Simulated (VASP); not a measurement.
## NaVSe3: single point with PBE

The system is NaVSe3.

```
Na V Se
1.0
     5.04000    0.00000    0.00000
     0.00000    5.04000    0.00000
     0.00000    0.00000    5.04000
Na V Se
1 1 3
Cartesian
  0.0000 0.0000 0.0000
  2.5200 2.5200 2.5200
  2.5200 2.5200 0.0000
  2.5200 0.0000 2.5200
  0.0000 2.5200 2.5200
```

- Program: VASP 6.6.1
- Task: single point
- Functional: PBE
- Potentials or basis: VASP PAW PBE potentials, release 64 (Na_pv, V_sv, Se)
- Cutoff: 520 eV
- k mesh: 4 × 4 × 4
- Occupations: gaussian, width 0.05 eV
- Spin: no spin polarisation
- Dipole correction: no
- Further INCAR settings: ALGO = Normal; EDIFF = 1e-06; NBANDS = 27

```
Pressure               : -4.3 GPa
Band gap on the k mesh : zero (bands 19 and 20 overlap by 0.97 eV)
```

Levels at points of the mesh, in eV from the Fermi level:
```tsv
k point	band 17	band 18	band 19	band 20	band 21	band 22
(0.00, 0.00, 0.00)	-0.72	-0.72	-0.72	-0.12	-0.12	-0.12
(0.50, 0.00, 0.00)	-1.28	-0.70	-0.34	-0.34	0.13	0.76
(0.50, 0.50, 0.00)	-1.76	-1.76	0.52	0.56	0.59	0.78
(0.50, 0.50, 0.50)	0.59	0.59	0.59	0.60	0.60	0.60
```

Wall time 18 s on 1 thread of Intel(R) Xeon(R) 6975P-C (Granite Rapids) (shared host), peak memory 0.25 GiB.

Caveat: the cell stands under tension; the run has no spin polarisation. With open d or f shells a metallic result of PBE can be an artefact of self-interaction; +U or a hybrid may open a gap.
